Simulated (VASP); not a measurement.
# GaN (P6_3mc) in VASP: single point with PBE

Aim: the single point of GaN with PBE.

Program: VASP 6.6.1. These are calculated values, not measurements. Logs are shortened: lines on timing, memory, paths and dates and some standing lists are left out, and cuts for length are marked.

## Step 1: The cell of the first run

Symmetry: P6_3mc, No. 186, hexagonal system. The conventional cell has a = 3.167 Å, b = 3.167 Å, c = 10.506 Å, α = 90.00°, β = 90.00°, γ = 120.00°. Ga (site symmetry 3m) has 4 N at 1.96 to 1.99 Å within 2.6 Å. Ga (site symmetry 3m) has 6 N at 1.94 to 2.63 Å within 2.7 Å. N (site symmetry 3m) has 6 Ga at 1.96 to 2.63 Å within 2.7 Å. Within 2.6 Å of N (site symmetry 3m) lie 4 Ga at 1.94 to 1.99 Å.

## Step 2: Single point, PBE

File INCAR:

```
SYSTEM = GaN
  ALGO = Normal
  EDIFF = 1E-6
  ENCUT = 600
  GGA = PE
  GGA_COMPAT = .False.
  ISIF = 2
  ISMEAR = 0
  LASPH = .True.
  LCHARG = .False.
  LREAL = .False.
  LWAVE = .False.
  NBANDS = 46
  NELM = 120
  PREC = Accurate
  SIGMA = 0.05
```

File KPOINTS:

```
k-points
0
Gamma
  12 12 4
  0 0 0
```

File POSCAR:

```
GaN
1.0
    3.1667383386      0.0000000000      0.0000000000
   -1.5833691693      2.7424758484      0.0000000000
    0.0000000000      0.0000000000     10.5056694184
Ga N
4 4
Direct
    0.0000000000      0.0000000000      0.2834932207
    0.3333333333      0.6666666667      0.5311971386
    0.6666666667      0.3333333333      0.0311971386
    0.0000000000      0.0000000000      0.7834932207
    0.3333333333      0.6666666667      0.8514527462
    0.0000000000      0.0000000000      0.5938568945
    0.6666666667      0.3333333333      0.3514527462
    0.0000000000      0.0000000000      0.0938568945
```

Potentials or basis: VASP PAW PBE potentials, release 64 (Ga_d, N).

Run with:

```bash
> cat potpaw_PBE.64/Ga_d/POTCAR potpaw_PBE.64/N/POTCAR > POTCAR
> mpirun -np 1 vasp_std > vasp.out
```

OUTCAR:

```text
SYSTEM = GaN
   EDIFF = 1E-6
   ENCUT = 600
   GGA = PE
   ISIF = 2
   ISMEAR = 0
   LASPH = .True.
   LREAL = .False.
   NELM = 120
   PREC = Accurate

 ion  position               nearest neighbor table
   1  0.000  0.000  0.283-   7 1.96   7 1.96   7 1.96   8 1.99
   2  0.333  0.667  0.531-   6 1.94   6 1.94   6 1.94
   3  0.667  0.333  0.031-   8 1.94   8 1.94   8 1.94
   4  0.000  0.000  0.783-   5 1.96   5 1.96   5 1.96   6 1.99
   5  0.333  0.667  0.851-   4 1.96   4 1.96   4 1.96
   6  0.000  0.000  0.594-   2 1.94   2 1.94   2 1.94   4 1.99
   7  0.667  0.333  0.351-   1 1.96   1 1.96   1 1.96
   8  0.000  0.000  0.094-   3 1.94   3 1.94   3 1.94   1 1.99

  LATTYP: Found a hexagonal cell.
 ALAT       =     3.1667383386
 C/A-ratio  =     3.3175047304

  Lattice vectors:

 A1 = (   3.1667383386,   0.0000000000,   0.0000000000)
 A2 = (  -1.5833691693,   2.7424758484,   0.0000000000)
 A3 = (   0.0000000000,   0.0000000000,  10.5056694184)

Analysis of symmetry for initial positions (statically):
=====================================================================
 Subroutine PRICEL returns:
 Original cell was already a primitive cell.

 Routine SETGRP: Setting up the symmetry group for a
 hexagonal supercell.

 Subroutine GETGRP returns: Found 12 space group operations
 (whereof  6 operations were pure point group operations)
 out of a pool of 24 trial point group operations.

The static configuration has the point symmetry C_3v.
 The point group associated with its full space group is C_6v.

Analysis of symmetry for dynamics (positions and initial velocities):
=====================================================================
 Subroutine PRICEL returns:
 Original cell was already a primitive cell.

 Routine SETGRP: Setting up the symmetry group for a
 hexagonal supercell.

 Subroutine GETGRP returns: Found 12 space group operations
 (whereof  6 operations were pure point group operations)
 out of a pool of 24 trial point group operations.

The dynamic configuration has the point symmetry C_3v.
 The point group associated with its full space group is C_6v.

 Subroutine INISYM returns: Found 12 space group operations
 (whereof  6 operations are pure point group operations),
[... 103 lines left out ...]
   LNONCOLLINEAR =      F non collinear calculations
   LSORBIT =      F    spin-orbit coupling
   LASPH  =      T    aspherical Exc in radial PAW
   ENCUT  =  600.0 eV  44.10 Ry    6.64 a.u.   6.32  6.32 20.98*2*pi/ulx,y,z
   NELM   =    120;   NELMIN=  2; NELMDL= -5     # of ELM steps
   EDIFF  = 0.1E-05   stopping-criterion for ELM
   LREAL  =      F    real-space projection
   EDIFFG = 0.1E-04   stopping-criterion for IOM
   NSW    =      0    number of steps for IOM
   IBRION =     -1    ionic relax: 0-MD 1-quasi-New 2-CG
   NFREE  =      0    steps in history (QN), initial steepest desc. (CG)
   ISIF   =      2    stress and relaxation
   ISYM   =      2    0-nonsym 1-usesym 2-fastsym
   POTIM  = 0.5000    time-step for ionic-motion
   TEBEG  =    0.0;   TEEND  =   0.0 temperature during run
   PSTRESS=    0.0 pullay stress
   NELECT =      72.0000    total number of electrons
   NUPDOWN=      -1.0000    fix difference up-down
   EMIN   =  10.00;   EMAX   =-10.00  energy-range for DOS
   EFERMI =   0.00;   METHOD = LEGACY
   ISMEAR =     0;   SIGMA  =   0.05  broadening in eV -4-tet -1-fermi 0-gaus
   EFERMI_NEDOS =   21; number of points for ismear=-14 and -15
   IALGO  =     38    algorithm
   IMIX   =      4    mixing-type and parameters
     AMIX     =   0.40;   BMIX     =  1.00
     AMIX_MAG =   1.60;   BMIX_MAG =  1.00
  volume/ion in A,a.u.               =      11.40        76.96
  Fermi-wavevector in a.u.,A,eV,Ry     =   1.512839  2.858851 31.139413  2.288682
  Thomas-Fermi vector in A             =   2.622710
   LORBIT       =      0    0 simple, 1 ext, 2 COOP (PROOUT), +10 PAW based schemes
   GGA     = PE    functional components
   LHFCALC =     F    Hartree Fock is set to
   AEXX    =    0.0000 exact exchange contribution
   IVDW    =     0    specifies the selected vdW correction
   LEPSILON=     F    determine dielectric tensor
   LRPA    =     F    only Hartree local field effects (RPA)
 non-spin polarized calculation
 Gauss-broadening in eV      SIGMA  =   0.05
  energy-cutoff  :      600.00
  volume of cell :       91.24
 maximum number of plane-waves:      3070
 NGX is ok and might be reduce to    28

 number of electron      72.0000009 magnetization

 Free energy of the ion-electron system (eV)
  ---------------------------------------------------
  ext. energy  EPLUGINS =         0.00000000
  ---------------------------------------------------
  free energy    TOTEN  =       -46.43657602 eV

  energy without entropy =      -46.43657602  energy(sigma->0) =      -46.43657602

 E-fermi :   5.8741     XC(G=0): -11.7995

 val. band max:        5.6116088613   @ k =   0.0000   0.0000   0.0000
 cond. band min:       6.6456769579   @ k =   0.0000   0.0000   0.0000
 fundamental gap:      1.0340680966
 Fermi energy:         5.8741455325

 k-point     1 :       0.0000    0.0000    0.0000
  band No.  band energies     occupation
      1     -10.5520      2.00000
      2     -10.1964      2.00000
      3      -9.5776      2.00000
      4      -9.3860      2.00000
      5      -8.4148      2.00000
      6      -8.4148      2.00000
[... 1165 lines left out ...]
     45      15.0141      0.00000
     46      15.1999      0.00000

 [... further k-points ...]
[... 5 lines left out ...]
  --------------------------------------------------------------------------------------
  -------------------------------------------------------------------------------------
  Total       -0.0838399     -0.0838399     -0.1615172      0.0000000      0.0000000      0.0000000
  in kB       -1.4722540     -1.4722540     -2.8362896      0.0000000      0.0000000      0.0000000
  external PRESSURE =      -1.9269325 kB  Pullay stress =       0.0000000 kB

 VOLUME and BASIS-vectors are now :
 -----------------------------------------------------------------------------
  energy-cutoff  :      600.00
  volume of cell :       91.24
      direct lattice vectors                 reciprocal lattice vectors
     3.166738339  0.000000000  0.000000000     0.315782327  0.182317011  0.000000000
    -1.583369169  2.742475848  0.000000000     0.000000000  0.364634022  0.000000000
     0.000000000  0.000000000 10.505669418     0.000000000  0.000000000  0.095186700

 POSITION                                       TOTAL-FORCE (eV/Angst)
 -----------------------------------------------------------------------------------
      0.00000      0.00000      2.97829         0.000000     -0.000000     -0.008107
     -0.00000      1.82832      5.58058        -0.000000      0.000000      0.004033
      1.58337      0.91416      0.32775         0.000000     -0.000000      0.004033
      0.00000      0.00000      8.23112         0.000000      0.000000     -0.008107
     -0.00000      1.82832      8.94508         0.000000      0.000000      0.008809
      0.00000      0.00000      6.23886        -0.000000      0.000000     -0.004736
      1.58337      0.91416      3.69225         0.000000     -0.000000      0.008809
      0.00000      0.00000      0.98603         0.000000     -0.000000     -0.004736
 -----------------------------------------------------------------------------------
    total drift:                               -0.000000     -0.000000     -0.000088

  FREE ENERGIE OF THE ION-ELECTRON SYSTEM (eV)
  ---------------------------------------------------
  free  energy   TOTEN  =       -46.4365760242 eV

  energy  without entropy=      -46.4365760242  energy(sigma->0) =      -46.43657602
```

It took 8.7 min on 1 thread of Oxide Virtual Turin-like, shared host; peak memory 0.35 GiB.

Results:

| Property | Result |
| --- | --- |
| Free energy | -46.4366 eV |
| Pressure | -0.2 GPa |
| Largest force | 0.009 eV/Å |
| Band gap on the k mesh | 1.03 eV |

Forces on the atoms (eV/Å):
```
Ga   0.000  0.000 -0.008
Ga   0.000  0.000  0.004
Ga   0.000  0.000  0.004
Ga   0.000  0.000 -0.008
N    0.000  0.000  0.009
N    0.000  0.000 -0.005
N    0.000  0.000  0.009
N    0.000  0.000 -0.005
```
